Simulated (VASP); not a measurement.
A run of VASP 6.6.1 is set up as follows.

Contents of INCAR:

```
ALGO = Normal
EDIFF = 1E-7
EDIFFG = -0.05
ENCUT = 600
IBRION = 2
ISIF = 3
ISMEAR = 0
LASPH = True
LCHARG = False
LREAL = False
LWAVE = False
NELM = 80
NSW = 100
PREC = Accurate
SIGMA = 0.1
```

Contents of KPOINTS:

```
k-points
0
Gamma
  4 4 4
```

The input POSCAR:

```
Si3N4
1.0
    0.0000000000      3.8937180000      3.8937180000
    3.8937180000      0.0000000000      3.8937180000
    3.8937180000      3.8937180000      0.0000000000
Si N
6 8
Direct
    0.6250000000      0.6250000000      0.1250000000
    0.6250000000      0.1250000000      0.6250000000
    0.1250000000      0.6250000000      0.6250000000
    0.6250000000      0.6250000000      0.6250000000
    0.2500000000      0.2500000000      0.2500000000
    0.0000000000      0.0000000000      0.0000000000
    0.8675630000      0.8675630000      0.8675630000
    0.8526890000      0.3824370000      0.3824370000
    0.3824370000      0.3824370000      0.8526890000
    0.3824370000      0.8526890000      0.3824370000
    0.8675630000      0.8675630000      0.3973110000
    0.8675630000      0.3973110000      0.8675630000
    0.3824370000      0.3824370000      0.3824370000
    0.3973110000      0.8675630000      0.8675630000
```

Potentials or basis: VASP PAW LDA potentials, release 64 (Si, N).

Run with:

```sh
$ cat potpaw_LDA.64/Si/POTCAR potpaw_LDA.64/N/POTCAR > POTCAR
$ mpirun -np 1 vasp_std > vasp.out
```

(1) Estimate the band gap on the k mesh.

(2) Estimate the space group after relaxing (to 0.1 Å).

(3) Estimate the relaxed cell.

Results:

(1) 3.37 eV.

(2) Fd-3m (No. 227).

(3) a = 5.441 Å, b = 5.441 Å, c = 5.441 Å, α = 60.00°, β = 60.00°, γ = 60.00°.

Timing: the LDA cell relaxation behind this (14 atoms in its input) needed 3 min on one MPI rank of Intel Xeon 8481C. The host was shared with other jobs, which can slow a run.
